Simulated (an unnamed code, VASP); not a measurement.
**One calculation of Bi, two programs**

```
Bi
1.0
     2.22034    1.25005    3.91815
    -2.32566    1.29551    3.96361
    -0.01329   -2.66417    3.98025
Bi
2
Direct
  0.23389 0.23389 0.23389
  0.76611 0.76611 0.76611
```

Change from the starting cell: equal xy, yz and zx shear strains of -2 %, crystal datasets.

Alike in both runs: task electric field gradients; functional LDA; k mesh 11 × 11 × 11; occupations fermi-dirac, width 0.03 eV; no spin polarisation.

```csv
,VASP,unnamed code
version,VASP 6.6.1,unnamed code
potentials or method,"VASP PAW LDA potentials, release 64 (Bi_d), cutoff 520 eV","all-electron PAW with datasets made for the crystal, scalar-relativistic"
```

VASP gave:

| Property | Result |
| --- | --- |
| pressure (GPa) | -1.7 |
| traceless stress, the component that is largest in VASP (GPa) | 0.89 |
| rms of the force components (eV/Å) | 0.083 |
| size of Vzz on the site where it differs most (V/Å²) | 48.0 |

**Question.** What did the unnamed code give for the same quantities?

**Answer.** Pressure (GPa): -1.8; traceless stress, the component that is largest in VASP (GPa): 0.88; rms of the force components (eV/Å): 0.078; size of Vzz on the site where it differs most (V/Å²): 48.9.

LDA's correlation is that of Perdew and Zunger in VASP and of Perdew and Wang (1992) in the unnamed code. Atom by atom the forces differ by 0.012 eV/Å (rms over components). The unnamed code ran all-electron here, and VASP with PAW potentials.

Spin-orbit coupling is off throughout.

How long it took:

|  | VASP | unnamed code |
| --- | --- | --- |
| wall time | not given | 46 s |
| run on | 4 cores (one MPI rank each) | 1 thread |
| processor | Intel Xeon Platinum 8259CL (Skylake/Cascade Lake) | Intel Xeon 6975P-C (Granite Rapids) |
| launch command | `mpirun -np 4 vasp_std > vasp.out` | `dft run input.yaml --threads 1 --pin off --max-ram 3072MiB --backend cpu --events-out ev --progress --plain --runs-dir out` |

Each run was timed once on a shared host, so it is rough. A run may also have computed things that aren't shown. The unnamed code was a development build. These times show the scale of the cost.
